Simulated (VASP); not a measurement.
**RaSi: single point with PBE**

RaSi:

```xyz
2
Lattice="4.1767 0.0000 0.0000 0.0000 4.1767 0.0000 0.0000 0.0000 4.1767" Properties=species:S:1:pos:R:3 pbc="T T T"
Ra    0.0000    0.0000    0.0000
Si    2.0884    2.0884    2.0884
```

| Property | Result |
| --- | --- |
| Program | VASP 6.6.1 |
| Task | single point |
| Functional | PBE |
| Potentials or basis | VASP PAW PBE potentials, release 64 (Ra_sv, Si) |
| Cutoff | 500 eV |
| k mesh | 8 × 8 × 8 |
| Occupations | gaussian, width 0.05 eV |
| Spin | no spin polarisation |
| Dipole correction | no |
| Further INCAR settings | ALGO = Normal; EDIFF = 1e-06; NBANDS = 14 |

The pressure is -1.0 GPa and the band gap on the k mesh is zero (bands 7 and 8 overlap by 2.98 eV).

Levels at points of the mesh, in eV from the Fermi level:
```tsv
k point	band 4	band 5	band 6	band 7	band 8	band 9	band 10	band 11
(0.00, 0.00, 0.00)	-11.34	-7.49	0.78	0.78	1.09	1.09	1.09	3.24
(0.50, 0.00, 0.00)	-11.24	-6.03	-2.78	0.32	0.32	1.87	3.85	5.81
(0.50, 0.50, 0.00)	-11.16	-6.51	-0.60	-0.60	0.88	1.31	3.40	3.42
(0.50, 0.50, 0.50)	-11.86	-5.78	-2.10	-2.10	-2.10	5.53	5.53	5.53
```

It took 43 s on 1 thread of Intel Xeon 8259CL, with other jobs on the host, peak memory 0.2 GiB.

Caveat: spin-orbit coupling is left out, which moves the levels of the heavy elements.
